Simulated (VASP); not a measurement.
A run of VASP 6.6.1 is set up as follows.

The input POSCAR:

```
Se
1.0
    1.9404854031      1.1203397699      0.9249914035
   -1.9404854031      1.1203397699      0.9249914035
    0.0000000000     -2.2406795397      0.9249914035
Se
1
Direct
    0.0000000000      0.0000000000      0.0000000000
```

File INCAR.step1:

```
ALGO = Normal
EDIFF = 1E-5
ENCUT = 550
GGA = PE
GGA_COMPAT = False
ISMEAR = 0
LASPH = True
LCHARG = False
LREAL = False
LWAVE = True
NBANDS = 9
NELM = 120
PREC = Accurate
SIGMA = 0.1
```

Contents of INCAR.step2:

```
ALGO = Normal
EDIFF = 1E-6
ENCUT = 550
GGA_COMPAT = False
ISIF = 2
ISMEAR = 0
ISTART = 1
LASPH = True
LCHARG = False
LMIXTAU = True
LREAL = False
LWAVE = False
METAGGA = R2SCAN
NBANDS = 9
NELM = 120
PREC = Accurate
SIGMA = 0.1
```

File KPOINTS:

```
k-points
0
Gamma
  9 9 9
```

Potentials or basis: VASP PAW PBE potentials, release 64 (Se).

Command:

```sh
$ cat potpaw_PBE.64/Se/POTCAR > POTCAR
$ cp INCAR.step1 INCAR
$ mpirun -np 1 vasp_std > vasp.out
$ cp INCAR.step2 INCAR
$ mpirun -np 1 vasp_std > vasp.out
```

(1) What does it give for the pressure?

(2) Predict the band gap on the k mesh.

## Answers

(1) 125.8 GPa.

(2) zero (bands 3 and 4 overlap by 13.78 eV).

Caveat: the cell stands under pressure; the PAW data sets were made with another functional, which shifts forces and pressure a little.

The r2SCAN single point behind this took 40 s of wall time on one MPI rank of Intel Xeon 8481C. The host was shared, so the time is rough.
